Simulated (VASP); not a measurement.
# Hf (P6_3/mmc) in VASP: single point with PBEsol

Aim: the single point of Hf with PBEsol.

All numbers are computed with VASP 6.6.1; they aren't measurements. Logs are shortened: lines on timing, memory, paths and dates and some standing lists are left out, and cuts for length are marked.

**1. The cell of the first run**

The structure is hexagonal, space group P6_3/mmc (No. 194). Conventional cell: a = 3.160 Å, b = 3.160 Å, c = 4.996 Å, α = 90.00°, β = 90.00°, γ = 120.00°. Hf (site symmetry -6m2) has 12 Hf at 3.09 to 3.16 Å within 4.1 Å.

**2. Single point, PBEsol**

Contents of INCAR:

```
SYSTEM = Hf
  PREC = Accurate
  ENCUT = 500
  EDIFF = 1E-6
  ISMEAR = 0
  SIGMA = 0.1
  LREAL = .False.
  LASPH = .True.
  NELM = 120
  ALGO = Normal
  ISIF = 2
  LWAVE = .False.
  LCHARG = .False.
  GGA = PS
  NBANDS = 17
  GGA_COMPAT = .False.
```

Contents of KPOINTS:

```
regular mesh
0
Gamma
  15 15 8
  0 0 0
```

Contents of POSCAR:

```
Hf
1.0
    3.1603678978      0.0000000029      0.0000000000
   -1.5801839514      2.7369588833      0.0000000000
    0.0000000000      0.0000000000      4.9958824705
Hf
2
Direct
    0.3333333333      0.6666666667      0.2500000000
    0.6666666667      0.3333333333      0.7500000000
```

Potentials or basis: VASP PAW PBE potentials, release 64 (Hf_pv).

Run with:

```sh
> cat potpaw_PBE.64/Hf_pv/POTCAR > POTCAR
> mpirun -np 1 vasp_std > vasp.out
```

OUTCAR:

```text
SYSTEM = Hf
   PREC = Accurate
   ENCUT = 500
   EDIFF = 1E-6
   ISMEAR = 0
   LREAL = .False.
   LASPH = .True.
   NELM = 120
   ISIF = 2
   GGA = PS

 ion  position               nearest neighbor table
   1  0.333  0.667  0.250-   2 3.09   2 3.09   2 3.09   2 3.09   2 3.09   2 3.09
   2  0.667  0.333  0.750-   1 3.09   1 3.09   1 3.09   1 3.09   1 3.09   1 3.09

  LATTYP: Found a hexagonal cell.
 ALAT       =     3.1603678978
 C/A-ratio  =     1.5807914243

  Lattice vectors:

 A1 = (   3.1603678978,   0.0000000029,   0.0000000000)
 A2 = (  -1.5801839514,   2.7369588833,   0.0000000000)
 A3 = (   0.0000000000,   0.0000000000,   4.9958824705)

Analysis of symmetry for initial positions (statically):
=====================================================================
 Subroutine PRICEL returns:
 Original cell was already a primitive cell.

 Routine SETGRP: Setting up the symmetry group for a
 hexagonal supercell.

 Subroutine GETGRP returns: Found 24 space group operations
 (whereof 12 operations were pure point group operations)
 out of a pool of 24 trial point group operations.

The static configuration has the point symmetry D_3d.
 The point group associated with its full space group is D_6h.

Analysis of symmetry for dynamics (positions and initial velocities):
=====================================================================
 Subroutine PRICEL returns:
 Original cell was already a primitive cell.

 Routine SETGRP: Setting up the symmetry group for a
 hexagonal supercell.

 Subroutine GETGRP returns: Found 24 space group operations
 (whereof 12 operations were pure point group operations)
 out of a pool of 24 trial point group operations.

The dynamic configuration has the point symmetry D_3d.
 The point group associated with its full space group is D_6h.

 Subroutine INISYM returns: Found 24 space group operations
 (whereof 12 operations are pure point group operations),
 and found     1 'primitive' translations

----------------------------------------------------------------------------------------

                                     Primitive cell

  volume of cell :      43.2134

  direct lattice vectors                    reciprocal lattice vectors
     3.160367898  0.000000003  0.000000000     0.316418857  0.182684513  0.000000000
    -1.580183951  2.736958883  0.000000000    -0.000000000  0.365369025  0.000000000
     0.000000000  0.000000000  4.995882470     0.000000000  0.000000000  0.200164837

  length of vectors
     3.160367898  3.160367898  4.995882470     0.365369025  0.365369025  0.200164837

[... 75 lines left out ...]
   LNONCOLLINEAR =      F non collinear calculations
   LSORBIT =      F    spin-orbit coupling
   LASPH  =      T    aspherical Exc in radial PAW
   ENCUT  =  500.0 eV  36.75 Ry    6.06 a.u.   5.76  5.76  9.11*2*pi/ulx,y,z
   NELM   =    120;   NELMIN=  2; NELMDL= -5     # of ELM steps
   EDIFF  = 0.1E-05   stopping-criterion for ELM
   LREAL  =      F    real-space projection
   EDIFFG = 0.1E-04   stopping-criterion for IOM
   NSW    =      0    number of steps for IOM
   IBRION =     -1    ionic relax: 0-MD 1-quasi-New 2-CG
   NFREE  =      0    steps in history (QN), initial steepest desc. (CG)
   ISIF   =      2    stress and relaxation
   ISYM   =      2    0-nonsym 1-usesym 2-fastsym
   POTIM  = 0.5000    time-step for ionic-motion
   TEBEG  =    0.0;   TEEND  =   0.0 temperature during run
   PSTRESS=    0.0 pullay stress
   NELECT =      20.0000    total number of electrons
   NUPDOWN=      -1.0000    fix difference up-down
   EMIN   =  10.00;   EMAX   =-10.00  energy-range for DOS
   EFERMI =   0.00;   METHOD = LEGACY
   ISMEAR =     0;   SIGMA  =   0.10  broadening in eV -4-tet -1-fermi 0-gaus
   EFERMI_NEDOS =   21; number of points for ismear=-14 and -15
   IALGO  =     38    algorithm
   IMIX   =      4    mixing-type and parameters
     AMIX     =   0.40;   BMIX     =  1.00
     AMIX_MAG =   1.60;   BMIX_MAG =  1.00
  volume/ion in A,a.u.               =      21.61       145.81
  Fermi-wavevector in a.u.,A,eV,Ry     =   1.266326  2.393009 21.818044  1.603581
  Thomas-Fermi vector in A             =   2.399532
   LORBIT       =      0    0 simple, 1 ext, 2 COOP (PROOUT), +10 PAW based schemes
   GGA     = PS    functional components
   LHFCALC =     F    Hartree Fock is set to
   AEXX    =    0.0000 exact exchange contribution
   IVDW    =     0    specifies the selected vdW correction
   LEPSILON=     F    determine dielectric tensor
   LRPA    =     F    only Hartree local field effects (RPA)
 non-spin polarized calculation
 Gauss-broadening in eV      SIGMA  =   0.10
  energy-cutoff  :      500.00
  volume of cell :       43.21
 maximum number of plane-waves:      1114
 NGX is ok and might be reduce to    24

 number of electron      19.9999997 magnetization

 Free energy of the ion-electron system (eV)
  ---------------------------------------------------
  ext. energy  EPLUGINS =         0.00000000
  ---------------------------------------------------
  free energy    TOTEN  =       -21.01000178 eV

  energy without entropy =      -21.00256253  energy(sigma->0) =      -21.00628215

 E-fermi :   5.0071     XC(G=0): -11.5513

 val. band max:        4.9876034966   @ k =   0.0667   0.0667   0.1250
 cond. band min:       5.0204843805   @ k =   0.0667  -0.0000   0.5000
 fundamental gap:      0.0328808839
 Fermi energy:         5.0071429683

 k-point     1 :       0.0000    0.0000    0.0000
  band No.  band energies     occupation
      1     -26.0115      2.00000
      2     -25.1691      2.00000
      3     -25.1691      2.00000
      4     -25.0289      2.00000
      5     -25.0248      2.00000
      6     -25.0248      2.00000
[... 457 lines left out ...]
      4     -25.4813      2.00000
      5     -25.3326      2.00000
      6     -25.2707      2.00000
[... 9 lines left out ...]
     16      11.1676      0.00000
     17      11.6639      0.00000

 [... further k-points ...]
[... 5 lines left out ...]
  --------------------------------------------------------------------------------------
  -------------------------------------------------------------------------------------
  Total       -0.0915112     -0.0915112     -0.1230629     -0.0000000      0.0000000      0.0000000
  in kB       -3.3928660     -3.3928660     -4.5626764     -0.0000000      0.0000000      0.0000000
  external PRESSURE =      -3.7828028 kB  Pullay stress =       0.0000000 kB

 VOLUME and BASIS-vectors are now :
 -----------------------------------------------------------------------------
  energy-cutoff  :      500.00
  volume of cell :       43.21
      direct lattice vectors                 reciprocal lattice vectors
     3.160367898  0.000000003  0.000000000     0.316418857  0.182684513  0.000000000
    -1.580183951  2.736958883  0.000000000    -0.000000000  0.365369025  0.000000000
     0.000000000  0.000000000  4.995882470     0.000000000  0.000000000  0.200164837

 POSITION                                       TOTAL-FORCE (eV/Angst)
 -----------------------------------------------------------------------------------
     -0.00000      1.82464      1.24897        -0.000000      0.000000      0.000000
      1.58018      0.91232      3.74691         0.000000     -0.000000      0.000000
 -----------------------------------------------------------------------------------
    total drift:                               -0.000000      0.000000     -0.000000

  FREE ENERGIE OF THE ION-ELECTRON SYSTEM (eV)
  ---------------------------------------------------
  free  energy   TOTEN  =       -21.0100017758 eV

  energy  without entropy=      -21.0025625290  energy(sigma->0) =      -21.00628215
```

stdout:

```text
POSCAR found type information on POSCAR Hf
 POSCAR found :  1 types and       2 ions
 scaLAPACK will be used
 -----------------------------------------------------------------------------
|                                                                             |
|                                                                             |
|     You enforced a specific xc type in the INCAR file but a different       |
|     I HOPE YOU KNOW WHAT YOU ARE DOING!                                     |
|                                                                             |
 -----------------------------------------------------------------------------

 LDA part: xc-table for (Slater+PW92), standard interpolation
 POSCAR, INCAR and KPOINTS ok, starting setup
 FFT: planning ... GRIDC
 FFT: planning ... GRID_SOFT
 FFT: planning ... GRID
 WAVECAR not read
 entering main loop
```

Run time: 73 s. Hardware: 1 thread of Intel Xeon 8481C, shared host; peak memory 0.21 GiB.

What came out:

| Property | Result |
| --- | --- |
| Free energy | -21.0100 eV |
| Pressure | -0.4 GPa |
| Band gap on the k mesh | zero (bands 10 and 11 overlap by 1.61 eV) |

Caveat: the PAW data sets were made with another functional, which shifts forces and pressure a little; spin-orbit coupling is left out, which moves the levels of the heavy elements.

The gap in the log of VASP goes by the Fermi energy; the results here count the filled bands.